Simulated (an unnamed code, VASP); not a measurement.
SnPbO2: VASP beside the unnamed code

```
Sn Pb O
1.0
     5.40000    0.00000    0.00000
     0.00000    4.70000    0.00000
     0.00000    0.00000    5.80000
Sn Pb O
2 2 4
Direct
  0.98800 0.25000 0.23000
  0.01200 0.75000 0.77000
  0.48800 0.25000 0.77000
  0.51200 0.75000 0.23000
  0.59200 0.25000 0.13500
  0.09200 0.25000 0.86500
  0.90800 0.75000 0.13500
  0.40800 0.75000 0.86500
```

Alike in both runs: task relaxation of cell and atoms; functional PBE; k mesh 2 × 3 × 2; occupations gaussian, width 0.15 eV; no spin polarisation.

|  | VASP | unnamed code |
| --- | --- | --- |
| version | VASP 6.6.1 | unnamed code |
| potentials or method | VASP PAW PBE potentials, release 64 (Sn_d, Pb_d, O), cutoff 600 eV | scalar-relativistic, plane waves, PAW |
| valence electrons in the cell | 80 | 80 |

```csv
,VASP,unnamed code,unnamed code less VASP
"gap on the k mesh at the Fermi level, each at its own relaxed structure (eV)",1.64,1.64,+0.007
relaxed volume (Å³/atom),20.68,20.33,-0.346
relaxed length of the cell vector where the two differ most (Å),6.273,6.202,-0.0709
```

The k mesh is coarse, so the values compare programs but aren't converged. Spin-orbit coupling is off throughout.

Cost of the runs:

|  | VASP | unnamed code |
| --- | --- | --- |
| wall time | not given | 34 s |
| run on | 1 core | 1 thread |
| processor | AMD EPYC 9R45 (Zen 5) | AMD EPYC 7R43 (Zen 3) |
| launch command | `mpirun -np 1 vasp_std > vasp.out` | `dft run input.yaml --threads 1 --pin off --max-ram 2560MiB --backend cpu --events-out ev --progress --plain --runs-dir out` |

Each run was timed once on a host shared with other jobs, which can slow it. The unnamed code's time covers its whole relaxation, of 10 steps. The unnamed code was a development build.
